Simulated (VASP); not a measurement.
# Sb (P4/mmm) in VASP: further runs, part 2 of 2

VASP 6.6.1.

### Step 3. Single point, PBEsol (equal xx and yy strain of -1 %)

Contents of INCAR:

```
SYSTEM = Sb
  ALGO = Normal
  EDIFF = 1E-6
  ENCUT = 500
  GGA = PS
  GGA_COMPAT = .FALSE.
  ISIF = 2
  ISMEAR = -1
  LASPH = .TRUE.
  LCHARG = .FALSE.
  LREAL = .FALSE.
  LWAVE = .FALSE.
  NBANDS = 8
  NELM = 120
  PREC = Accurate
  SIGMA = 0.08
```

Contents of KPOINTS:

```
k-points
0
G
  12 12 12
  0 0 0
```

Contents of POSCAR:

```
Sb
1.0
    3.1284000000      0.0000000000      0.0000000000
    0.0000000000      3.1284000000      0.0000000000
    0.0000000000      0.0000000000      3.1600000000
Sb
1
Direct
    0.0000000000      0.0000000000      0.0000000000
```

Potentials or basis: VASP PAW PBE potentials, release 64 (Sb).

Run with:

```bash
$ cat potpaw_PBE.64/Sb/POTCAR > POTCAR
$ mpirun -np 1 vasp_std > vasp.out
```

OUTCAR:

```text
SYSTEM = Sb
   EDIFF = 1E-6
   ENCUT = 500
   GGA = PS
   ISIF = 2
   ISMEAR = -1
   LASPH = .TRUE.
   LREAL = .FALSE.
   NELM = 120
   PREC = Accurate

 ion  position               nearest neighbor table
   1  0.000  0.000  0.000-

  LATTYP: Found a simple tetragonal cell.
 ALAT       =     3.1284000000
 C/A-ratio  =     1.0101010101

  Lattice vectors:

 A1 = (   3.1284000000,   0.0000000000,   0.0000000000)
 A2 = (   0.0000000000,   3.1284000000,   0.0000000000)
 A3 = (   0.0000000000,   0.0000000000,   3.1600000000)

Analysis of symmetry for initial positions (statically):
=====================================================================
 Subroutine PRICEL returns:
 Original cell was already a primitive cell.

 Routine SETGRP: Setting up the symmetry group for a
 simple tetragonal supercell.

 Subroutine GETGRP returns: Found 16 space group operations
 (whereof 16 operations were pure point group operations)
 out of a pool of 16 trial point group operations.

The static configuration has the point symmetry D_4h.

Analysis of symmetry for dynamics (positions and initial velocities):
=====================================================================
 Subroutine PRICEL returns:
 Original cell was already a primitive cell.

 Routine SETGRP: Setting up the symmetry group for a
 simple tetragonal supercell.

 Subroutine GETGRP returns: Found 16 space group operations
 (whereof 16 operations were pure point group operations)
 out of a pool of 16 trial point group operations.

The dynamic configuration has the point symmetry D_4h.

 Subroutine INISYM returns: Found 16 space group operations
 (whereof 16 operations are pure point group operations),
 and found     1 'primitive' translations

----------------------------------------------------------------------------------------

                                     Primitive cell

  volume of cell :      30.9266

  direct lattice vectors                    reciprocal lattice vectors
[... 108 lines left out ...]
  Thomas-Fermi vector in A             =   2.013714
   LORBIT       =      0    0 simple, 1 ext, 2 COOP (PROOUT), +10 PAW based schemes
   GGA     = PS    functional components
   LHFCALC =     F    Hartree Fock is set to
   AEXX    =    0.0000 exact exchange contribution
   IVDW    =     0    specifies the selected vdW correction
   LEPSILON=     F    determine dielectric tensor
   LRPA    =     F    only Hartree local field effects (RPA)
 non-spin polarized calculation
  energy-cutoff  :      500.00
  volume of cell :       30.93
 maximum number of plane-waves:       804
 NGX is ok and might be reduce to    24

 number of electron       5.0000000 magnetization

 Free energy of the ion-electron system (eV)
  ---------------------------------------------------
  ext. energy  EPLUGINS =         0.00000000
  ---------------------------------------------------
  free energy    TOTEN  =        -4.49951097 eV

  energy without entropy =       -4.48422836  energy(sigma->0) =       -4.49186967

 E-fermi :   6.6072     XC(G=0):  -9.6030

 val. band max:        6.5768020389   @ k =   0.2500   0.0833   0.4167
 cond. band min:       6.6290922978   @ k =   0.1667   0.0000   0.0000
 fundamental gap:      0.0522902589
 Fermi energy:         6.6071617543

 k-point     1 :       0.0000    0.0000    0.0000
  band No.  band energies     occupation
      1      -5.5884      2.00000
      2       9.5299      0.00000
      3       9.8004      0.00000
      4       9.8004      0.00000
      5      13.3747      0.00000
      6      13.5170      0.00000
      7      14.4743      0.00000
      8      24.0211      0.00000
[... 243 lines left out ...]
 k-point    24 :       0.4167    0.3333    0.0000
  band No.  band energies     occupation
      1      -2.0550      2.00000
      2       3.0169      2.00000
      3       4.8483      2.00000
      4      10.6863      0.00000
      5      12.5814      0.00000
      6      17.0978      0.00000
      7      19.1966      0.00000
      8      19.4476      0.00000

 [... further k-points ...]

------------------------ aborting loop because EDIFF is reached ----------------------------------------

  FORCE on cell =-STRESS in cart. coord.  units (eV):
  Direction    XX          YY          ZZ          XY          YZ          ZX
  --------------------------------------------------------------------------------------
  -------------------------------------------------------------------------------------
  Total       -0.6939830     -0.6939830     -0.7893833      0.0000000      0.0000000      0.0000000
  in kB      -35.9523899    -35.9523899    -40.8946848      0.0000000      0.0000000      0.0000000
  external PRESSURE =     -37.5998215 kB  Pullay stress =       0.0000000 kB

 VOLUME and BASIS-vectors are now :
 -----------------------------------------------------------------------------
  energy-cutoff  :      500.00
  volume of cell :       30.93
      direct lattice vectors                 reciprocal lattice vectors
     3.128400000  0.000000000  0.000000000     0.319652218  0.000000000  0.000000000
     0.000000000  3.128400000  0.000000000     0.000000000  0.319652218  0.000000000
     0.000000000  0.000000000  3.160000000     0.000000000  0.000000000  0.316455696

 POSITION                                       TOTAL-FORCE (eV/Angst)
 -----------------------------------------------------------------------------------
      0.00000      0.00000      0.00000         0.000000      0.000000      0.000000
 -----------------------------------------------------------------------------------
    total drift:                               -0.000000      0.000000      0.000000

  FREE ENERGIE OF THE ION-ELECTRON SYSTEM (eV)
  ---------------------------------------------------
  free  energy   TOTEN  =        -4.4995109704 eV

  energy  without entropy=       -4.4842283637  energy(sigma->0) =       -4.49186967
```

OSZICAR:

```text
N       E                     dE             d eps       ncg     rms          rms(c)
DAV:   1     0.457250212671E+01    0.45725E+01   -0.15984E+03  3168   0.391E+02
DAV:   2    -0.438590080070E+01   -0.89584E+01   -0.86634E+01  4472   0.509E+01
DAV:   3    -0.450036039342E+01   -0.11446E+00   -0.11412E+00  3688   0.651E+00
DAV:   4    -0.450082609165E+01   -0.46570E-03   -0.46569E-03  4808   0.502E-01
DAV:   5    -0.450082789009E+01   -0.17984E-05   -0.17990E-05  3984   0.201E-02    0.173E+00
DAV:   6    -0.450006567131E+01    0.76222E-03   -0.59032E-04  4120   0.141E-01    0.102E+00
DAV:   7    -0.449950378848E+01    0.56188E-03   -0.13740E-03  3552   0.212E-01    0.614E-02
DAV:   8    -0.449951008179E+01   -0.62933E-05   -0.39703E-05  4336   0.419E-02    0.554E-03
DAV:   9    -0.449951097039E+01   -0.88860E-06   -0.77173E-07  4248   0.635E-03
   1 F= -.44995110E+01 E0= -.44918697E+01  d E =-.152826E-01
```

Wall time 15 s (1 thread of Intel Xeon 8481C, shared host); peak memory 0.17 GiB.

What came out:

| Item | Value |
| --- | --- |
| Free energy | -4.4995 eV |
| Pressure | -3.8 GPa |
| Band gap on the k mesh | zero (an odd number of electrons rules out a gap without spin polarisation) |

Caveat: the cell differs from its parent crystal (equal xx and yy strain of -1 %); the cell stands under tension; the PAW data sets were made with another functional, which shifts forces and pressure a little; spin-orbit coupling is left out, which moves the levels of the heavy elements; an odd number of electrons without spin polarisation forces a metal; a magnetic or distorted state may lie lower.

### Step 4. Single point, PBEsol (zz strain of -1 %)

Contents of INCAR:

```
PREC = Accurate
ENCUT = 500
EDIFF = 1E-6
ISMEAR = -1
SIGMA = 0.08
LREAL = False
LASPH = True
NELM = 120
ALGO = Normal
ISIF = 2
LWAVE = False
LCHARG = False
GGA = PS
NBANDS = 8
GGA_COMPAT = False
```

Contents of KPOINTS:

```
Automatic mesh
0
Gamma
  12 12 12
```

Contents of POSCAR:

```
Sb
1.0
    3.1600000000      0.0000000000      0.0000000000
    0.0000000000      3.1600000000      0.0000000000
    0.0000000000      0.0000000000      3.1284000000
Sb
1
Direct
    0.0000000000      0.0000000000      0.0000000000
```

Run with:

```bash
$ cat potpaw_PBE.64/Sb/POTCAR > POTCAR
$ mpirun -np 1 vasp_std > vasp.out
```

Wall time 12 s (1 thread of Intel Xeon 8481C, shared host); peak memory 0.17 GiB.

The run converged. Its results:

```yaml
Free_energy: -4.4917 eV
Pressure: -4.2 GPa
Band_gap_on_the_k_mesh: zero (an odd number of electrons rules out a gap without spin polarisation)
```

Stress tensor (GPa, compression positive):
```
-4.40  0.00  0.00
 0.00 -4.40  0.00
 0.00  0.00 -3.75
```

Levels at points of the mesh, in eV from the Fermi level:
```tsv
k point	band 1	band 2	band 3	band 4	band 5	band 6	band 7
(0.00, 0.00, 0.00)	-12.12	2.99	2.99	3.26	6.78	6.88	7.81
(0.50, 0.00, 0.00)	-9.90	-5.34	4.82	5.09	8.86	10.36	11.10
(0.50, 0.50, 0.00)	-7.57	-3.41	-3.41	2.21	6.93	12.52	13.15
(0.00, 0.00, 0.50)	-9.78	-5.37	4.92	4.92	8.87	10.23	11.07
(0.50, 0.00, 0.50)	-7.44	-3.46	-3.32	2.23	6.75	12.43	12.93
(0.50, 0.50, 0.50)	-4.87	-1.68	-1.53	-1.53	4.79	4.79	4.87
```

Caveat: the cell differs from its parent crystal (zz strain of -1 %); the cell stands under tension; the PAW data sets were made with another functional, which shifts forces and pressure a little; spin-orbit coupling is left out, which moves the levels of the heavy elements; an odd number of electrons without spin polarisation forces a metal; a magnetic or distorted state may lie lower.

### Step 5. Overview

```csv
cell,gap on the mesh (eV),pressure (GPa)
"a = 3.160, b = 3.160, c = 3.097 Å, 1 atom",none,-3.8
"a = 3.128, b = 3.128, c = 3.160 Å, 1 atom",none,-3.8
"a = 3.160, b = 3.160, c = 3.128 Å, 1 atom",none,-4.2
```

Alike in all rows: task single point; level PBEsol; potentials or basis VASP PAW PBE potentials, release 64 (Sb); no spin polarisation; k mesh 12 × 12 × 12; cutoff (eV) 500; smearing fermi-dirac 0.08 eV.

Caveats: the cell stands under tension; the PAW data sets were made with another functional, which shifts forces and pressure a little; spin-orbit coupling is left out, which moves the levels of the heavy elements; an odd number of electrons without spin polarisation forces a metal; a magnetic or distorted state may lie lower.

Absolute energies hang on the potentials; compare differences alone.

The gap in the log of VASP goes by the Fermi energy; the results here count the filled bands.